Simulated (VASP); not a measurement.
# MoP (P-6m2) in VASP: relaxation of the atoms with r2SCAN

Aim: the relaxation of the atoms of MoP with r2SCAN.

Everything below comes from runs of VASP 6.6.1. Logs are shortened: lines on timing, memory, paths and dates and some standing lists are left out, and cuts for length are marked.

### 1 The cell of the first run

It takes space group P-6m2 (No. 187, hexagonal). Conventional cell: a = 3.215 Å, b = 3.215 Å, c = 3.159 Å, α = 90.00°, β = 90.00°, γ = 120.00°. Mo (site symmetry -6m2) has 6 P at 2.44 Å and 8 Mo at 3.16 to 3.21 Å within 3.3 Å. Within 3.3 Å of P (site symmetry -6m2) lie 6 Mo at 2.44 Å and 8 P at 3.16 to 3.21 Å.

### 2 Relaxation of the atoms, r2SCAN

Input file POSCAR:

```
MoP
1.0
    3.2145722800      0.0000000000      0.0000000000
   -1.6072861400      2.7839012500      0.0000000000
    0.0000000000      0.0000000000      3.1592637900
Mo P
1 1
Direct
    0.0000000000      0.0000000000      0.0000000000
    0.3333333300      0.6666666700      0.5000000000
```

Input file INCAR.step1:

```
PREC     = Accurate       # precision mode
ENCUT    = 500            # plane-wave cutoff, eV
ISMEAR   = -1             # smearing method
SIGMA    = 0.1            # smearing width, eV
LREAL    = F              # projectors in reciprocal space
LASPH    = T              # aspherical terms in the spheres
NELM     = 120            # most SCF steps
GGA      = PE             # functional
ALGO     = Normal         # electronic algorithm
EDIFF    = 1E-5           # SCF threshold, eV
LWAVE    = T              # write WAVECAR
LCHARG   = F              # write CHGCAR
GGA_COMPAT= F            
IBRION   = 2              # ionic algorithm
EDIFFG   = -0.01          # ionic threshold
NELMIN   = 4            
NSW      = 100            # ionic steps
```

Input file INCAR.step2:

```
PREC     = Accurate       # precision mode
ENCUT    = 500            # plane-wave cutoff, eV
EDIFF    = 1E-7           # SCF threshold, eV
ISMEAR   = -1             # smearing method
SIGMA    = 0.1            # smearing width, eV
LREAL    = F              # projectors in reciprocal space
LASPH    = T              # aspherical terms in the spheres
NELM     = 120            # most SCF steps
ALGO     = Normal         # electronic algorithm
ISIF     = 2              # what is computed and relaxed
LWAVE    = F              # write WAVECAR
LCHARG   = F              # write CHGCAR
METAGGA  = R2SCAN         # meta-GGA
LMIXTAU  = T            
IBRION   = 2              # ionic algorithm
NSW      = 50             # ionic steps
EDIFFG   = -0.01          # ionic threshold
ISTART   = 1            
GGA_COMPAT= F            
NELMIN   = 4
```

Input file KPOINTS:

```
regular mesh
0
Gamma
  12 12 11
```

Potentials or basis: VASP PAW PBE potentials, release 64 (Mo_sv, P).

Run with:

```
cat potpaw_PBE.64/Mo_sv/POTCAR potpaw_PBE.64/P/POTCAR > POTCAR
cp INCAR.step1 INCAR
mpirun -np 1 vasp_std > vasp.out
cp INCAR.step2 INCAR
mpirun -np 1 vasp_std > vasp.out
```

OUTCAR:

```text
PREC = Accurate
   ENCUT = 500
   EDIFF = 1E-7
   ISMEAR = -1
   LREAL = F
   LASPH = T
   NELM = 120
   ISIF = 2
   METAGGA = R2SCAN
   IBRION = 2
   NSW = 50
   EDIFFG = -0.01
   ISTART = 1
   NELMIN = 4

 ion  position               nearest neighbor table
   1  0.000  0.000  0.000-   2 2.44   2 2.44   2 2.44   2 2.44   2 2.44   2 2.44
   2  0.333  0.667  0.500-   1 2.44   1 2.44   1 2.44   1 2.44   1 2.44   1 2.44

  LATTYP: Found a hexagonal cell.
 ALAT       =     3.2145722800
 C/A-ratio  =     0.9827944482

  Lattice vectors:

 A1 = (   3.2145722800,   0.0000000000,   0.0000000000)
 A2 = (  -1.6072861400,   2.7839012500,   0.0000000000)
 A3 = (   0.0000000000,   0.0000000000,   3.1592637900)

Analysis of symmetry for initial positions (statically):
=====================================================================
 Subroutine PRICEL returns:
 Original cell was already a primitive cell.

 Routine SETGRP: Setting up the symmetry group for a
 hexagonal supercell.

 Subroutine GETGRP returns: Found 12 space group operations
 (whereof 12 operations were pure point group operations)
 out of a pool of 24 trial point group operations.

The static configuration has the point symmetry D_3h.

Analysis of symmetry for dynamics (positions and initial velocities):
=====================================================================
 Subroutine PRICEL returns:
 Original cell was already a primitive cell.

 Routine SETGRP: Setting up the symmetry group for a
 hexagonal supercell.

 Subroutine GETGRP returns: Found 12 space group operations
 (whereof 12 operations were pure point group operations)
 out of a pool of 24 trial point group operations.

The dynamic configuration has the point symmetry D_3h.

 Subroutine INISYM returns: Found 12 space group operations
 (whereof 12 operations are pure point group operations),
 and found     1 'primitive' translations

----------------------------------------------------------------------------------------

                                     Primitive cell

  volume of cell :      28.2724

  direct lattice vectors                    reciprocal lattice vectors
     3.214572280  0.000000000  0.000000000     0.311083377  0.179604072  0.000000000
    -1.607286140  2.783901250  0.000000000     0.000000000  0.359208144  0.000000000
     0.000000000  0.000000000  3.159263790     0.000000000  0.000000000  0.316529441

  length of vectors
     3.214572280  3.214572274  3.159263790     0.359208143  0.359208144  0.316529441

  position of ions in fractional coordinates (direct lattice)
     0.000000000  0.000000000  0.000000000
     0.333333330  0.666666670  0.500000000

  ion indices of the primitive-cell ions
   primitive index   ion index
                 1           1
                 2           2

----------------------------------------------------------------------------------------

 KPOINTS: regular mesh

Automatic generation of k-mesh.
 Grid dimensions read from file:
 generate k-points for:   12   12   11

 Generating k-lattice:

  Cartesian coordinates                     Fractional coordinates (reciprocal lattice)
     0.025923615  0.014967006  0.000000000     0.083333333  0.000000000  0.000000000
     0.000000000  0.029934012  0.000000000     0.000000000  0.083333333  0.000000000
     0.000000000  0.000000000  0.028775404     0.000000000  0.000000000  0.090909091

  Length of vectors
     0.029934012  0.029934012  0.028775404

  Shift w.r.t. Gamma in fractional coordinates (k-lattice)
     0.000000000  0.000000000  0.000000000

 Subroutine IBZKPT returns following result:
 ===========================================

 Found    114 irreducible k-points:

 Following reciprocal coordinates:
            Coordinates               Weight
  0.000000  0.000000  0.000000      1.000000
  0.083333 -0.000000  0.000000      6.000000
  0.166667  0.000000  0.000000      6.000000
  0.250000 -0.000000  0.000000      6.000000
  0.333333 -0.000000  0.000000      6.000000
  0.416667 -0.000000  0.000000      6.000000
[... 16 lines left out ...]
  0.250000 -0.000000  0.090909     12.000000
  0.333333 -0.000000  0.090909     12.000000
 [... further k-points ...]
   k-points           NKPTS =    114   k-points in BZ     NKDIM =    114   number of bands    NBANDS=     13
   number of dos      NEDOS =    301   number of ions     NIONS =      2
   total plane-waves  NPLWV =  13824
   dimension x,y,z NGX =    24 NGY =   24 NGZ =   24
   dimension x,y,z NGXF=    48 NGYF=   48 NGZF=   48
   ions per type =               1   1
   NGX,Y,Z   is equivalent  to a cutoff of  12.41, 12.41, 12.63 a.u.
   NGXF,Y,Z  is equivalent  to a cutoff of  24.82, 24.82, 25.26 a.u.
 SYSTEM =  unknown system
   PREC   = accura    normal or accurate (medium, high low for compatibility)
   ISTART =      1    job   : 0-new  1-cont  2-samecut
   ICHARG =      0    charge: 1-file 2-atom 10-const
   ISPIN  =      1    spin polarized calculation?
   LNONCOLLINEAR =      F non collinear calculations
   LSORBIT =      F    spin-orbit coupling
   LASPH  =      T    aspherical Exc in radial PAW
   ENCUT  =  500.0 eV  36.75 Ry    6.06 a.u.   5.86  5.86  5.76*2*pi/ulx,y,z
   NELM   =    120;   NELMIN=  4; NELMDL=  0     # of ELM steps
   EDIFF  = 0.1E-06   stopping-criterion for ELM
   LREAL  =      F    real-space projection
   EDIFFG = -.1E-01   stopping-criterion for IOM
   NSW    =     50    number of steps for IOM
   IBRION =      2    ionic relax: 0-MD 1-quasi-New 2-CG
   NFREE  =      1    steps in history (QN), initial steepest desc. (CG)
   ISIF   =      2    stress and relaxation
   ISYM   =      2    0-nonsym 1-usesym 2-fastsym
   POTIM  = 0.5000    time-step for ionic-motion
   TEBEG  =    0.0;   TEEND  =   0.0 temperature during run
   PSTRESS=    0.0 pullay stress
   NELECT =      19.0000    total number of electrons
   NUPDOWN=      -1.0000    fix difference up-down
   EMIN   =  10.00;   EMAX   =-10.00  energy-range for DOS
   EFERMI =   0.00;   METHOD = LEGACY
   ISMEAR =    -1;   SIGMA  =   0.10  broadening in eV -4-tet -1-fermi 0-gaus
   EFERMI_NEDOS =   21; number of points for ismear=-14 and -15
   IALGO  =     38    algorithm
   IMIX   =      4    mixing-type and parameters
     AMIX     =   0.40;   BMIX     =  1.00
     AMIX_MAG =   1.60;   BMIX_MAG =  1.00
  volume/ion in A,a.u.               =      14.14        95.40
  Fermi-wavevector in a.u.,A,eV,Ry     =   1.433964  2.709800 27.977036  2.056254
  Thomas-Fermi vector in A             =   2.553425
   LORBIT       =      0    0 simple, 1 ext, 2 COOP (PROOUT), +10 PAW based schemes
   METAGGA = R2SCAN    functional components
   LHFCALC =     F    Hartree Fock is set to
   AEXX    =    0.0000 exact exchange contribution
   IVDW    =     0    specifies the selected vdW correction
   LEPSILON=     F    determine dielectric tensor
   LRPA    =     F    only Hartree local field effects (RPA)
 conjugate gradient relaxation of ions
 non-spin polarized calculation
  energy-cutoff  :      500.00
  volume of cell :       28.27
 maximum number of plane-waves:       732
 NGX is ok and might be reduce to    24

 number of electron      18.9999998 magnetization

 Free energy of the ion-electron system (eV)
  ---------------------------------------------------
  ext. energy  EPLUGINS =         0.00000000
  ---------------------------------------------------
  free energy    TOTEN  =       -36.46320976 eV

  energy without entropy =      -36.43710502  energy(sigma->0) =      -36.45015739

 E-fermi :  12.1500     XC(G=0): -13.6138

 val. band max:       12.1228328965   @ k =   0.3333   0.2500   0.0909
 cond. band min:      12.1537797758   @ k =   0.0000   0.0000   0.2727
 fundamental gap:      0.0309468793
 Fermi energy:        12.1499826404

 k-point     1 :       0.0000    0.0000    0.0000
  band No.  band energies     occupation
      1     -50.9741      2.00000
      2     -24.3941      2.00000
      3     -24.1954      2.00000
      4     -24.1954      2.00000
      5      -2.5926      2.00000
      6       7.7777      2.00000
      7       8.5517      2.00000
      8       8.5517      2.00000
      9      11.4465      1.99824
     10      12.4256      0.11952
     11      12.4256      0.11952
     12      16.5783      0.00000
     13      16.5783      0.00000

 k-point     2 :       0.0833   -0.0000    0.0000
  band No.  band energies     occupation
      1     -50.9715      2.00000
      2     -24.3906      2.00000
      3     -24.2222      2.00000
      4     -24.2014      2.00000
      5      -2.4563      2.00000
      6       7.6725      2.00000
      7       8.4704      2.00000
      8       8.6684      2.00000
      9      10.7023      2.00000
     10      12.3702      0.19903
     11      13.2744      0.00003
     12      16.0268      0.00000
     13      16.3092      0.00000

 k-point     3 :       0.1667    0.0000    0.0000
  band No.  band energies     occupation
      1     -50.9645      2.00000
      2     -24.3808      2.00000
      3     -24.2949      2.00000
      4     -24.2179      2.00000
      5      -2.0636      2.00000
      6       7.1422      2.00000
      7       8.5324      2.00000
      8       9.0007      2.00000
      9       9.7669      2.00000
     10      12.2237      0.64712
     11      14.4923      0.00000
     12      14.9530      0.00000
     13      15.7143      0.00000
[... 305 lines left out ...]
 k-point    23 :       0.2500   -0.0000    0.0909
  band No.  band energies     occupation
      1     -50.9528      2.00000
      2     -24.3979      2.00000
      3     -24.3858      2.00000
      4     -24.2376      2.00000
      5      -1.3539      2.00000
      6       6.3918      2.00000
      7       8.2562      2.00000
      8       9.1633      2.00000
      9       9.4114      2.00000
     10      11.7933      1.94504
     11      14.3249      0.00000
     12      15.4364      0.00000
     13      15.5260      0.00000

 k-point    24 :       0.3333   -0.0000    0.0909
  band No.  band energies     occupation
      1     -50.9431      2.00000
      2     -24.4851      2.00000
      3     -24.3803      2.00000
      4     -24.2599      2.00000
      5      -0.6680      2.00000
      6       5.5278      2.00000
      7       7.9432      2.00000
      8       8.9967      2.00000
      9       9.7416      2.00000
     10      11.9038      1.84282
     11      14.1290      0.00000
     12      14.9369      0.00000
     13      16.0827      0.00000

 [... further k-points ...]

------------------------ aborting loop because EDIFF is reached ----------------------------------------

  FORCE on cell =-STRESS in cart. coord.  units (eV):
  Direction    XX          YY          ZZ          XY          YZ          ZX
  --------------------------------------------------------------------------------------
  -------------------------------------------------------------------------------------
  Total        0.8484498      0.8484498      1.0621443      0.0000000     -0.0000000      0.0000000
  in kB       48.0810355     48.0810352     60.1909507      0.0000000     -0.0000000      0.0000000
  external PRESSURE =      52.1176738 kB  Pullay stress =       0.0000000 kB

 VOLUME and BASIS-vectors are now :
 -----------------------------------------------------------------------------
  energy-cutoff  :      500.00
  volume of cell :       28.27
      direct lattice vectors                 reciprocal lattice vectors
     3.214572280  0.000000000  0.000000000     0.311083377  0.179604072  0.000000000
    -1.607286140  2.783901250  0.000000000     0.000000000  0.359208144  0.000000000
     0.000000000  0.000000000  3.159263790     0.000000000  0.000000000  0.316529441

 POSITION                                       TOTAL-FORCE (eV/Angst)
 -----------------------------------------------------------------------------------
      0.00000      0.00000      0.00000         0.000000     -0.000000      0.000000
     -0.00000      1.85593      1.57963        -0.000000      0.000000      0.000000
 -----------------------------------------------------------------------------------
    total drift:                                0.000002     -0.000001     -0.000000

  FREE ENERGIE OF THE ION-ELECTRON SYSTEM (eV)
  ---------------------------------------------------
  free  energy   TOTEN  =       -36.4632097573 eV

  energy  without entropy=      -36.4371050171  energy(sigma->0) =      -36.45015739

 reached required accuracy - stopping structural energy minimisation
```

It took 2.2 min on 1 thread of AMD EPYC 7R13 (Zen 3), shared host; peak memory 0.14 GiB.

Results:

| Quantity | Value |
| --- | --- |
| Free energy | -36.4632 eV |
| Pressure after relaxing | 5.2 GPa |
| Band gap on the k mesh | zero (an odd number of electrons rules out a gap without spin polarisation) |

Stress tensor (GPa, compression positive):
```
4.81 0.00 0.00
0.00 4.81 0.00
0.00 0.00 6.02
```

Final structure:
```xyz
2
Lattice="3.2146 0.0000 0.0000 -1.6073 2.7839 0.0000 0.0000 0.0000 3.1593" Properties=species:S:1:pos:R:3 pbc="T T T"
Mo    0.0000    0.0000    0.0000
P     0.0000    1.8559    1.5796
```

Caveat: the PAW data sets were made with another functional, which shifts forces and pressure a little; an odd number of electrons without spin polarisation forces a metal; a magnetic or distorted state may lie lower.

The gap in the log of VASP goes by the Fermi energy; the results here count the filled bands.